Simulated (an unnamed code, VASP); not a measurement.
**I in VASP and in the unnamed code**

```
I
1.0
     0.00000    2.36560    3.90984
     2.19225    0.00000    3.90984
     2.19225    2.36560    0.00000
I
1
Direct
  0.00000 0.00000 0.00000
```

Alike in both runs: functional r2SCAN; k mesh 9 × 9 × 9; occupations fermi-dirac, width 0.05 eV; non-collinear spin, spin-orbit coupling.

```csv
,VASP,unnamed code
version,VASP 6.6.1,unnamed code
potentials or method,"VASP PAW PBE potentials, release 64 (I)",unnamed-code PAW
plane-wave cutoff (eV),520,500
valence electrons in the cell,7,17
task,single point,band structure
```

```csv
,VASP,unnamed code,unnamed code less VASP
pressure (GPa),0.4,0.5,+0.06
"traceless stress, the component that is largest in VASP (GPa)",-0.45,-0.51,-0.057
```

VASP's potentials were made for PBE, not for r2SCAN. VASP's potentials hold 7 valence electrons a cell and the unnamed code's 17, so a difference there can come from the potentials and not from the codes.

Run times:

- unnamed code: 42 s of wall time on 2 threads of an Arm Neoverse V2, started by `dft run input.yaml --threads 2 --pin off --max-ram 5632MiB --backend cpu --events-out ev --progress --plain --runs-dir out`.

Each time is that of a single run on a shared host, so it is rough. A run may also have computed things that aren't shown. The unnamed code was a development build. These times show the scale of the cost.
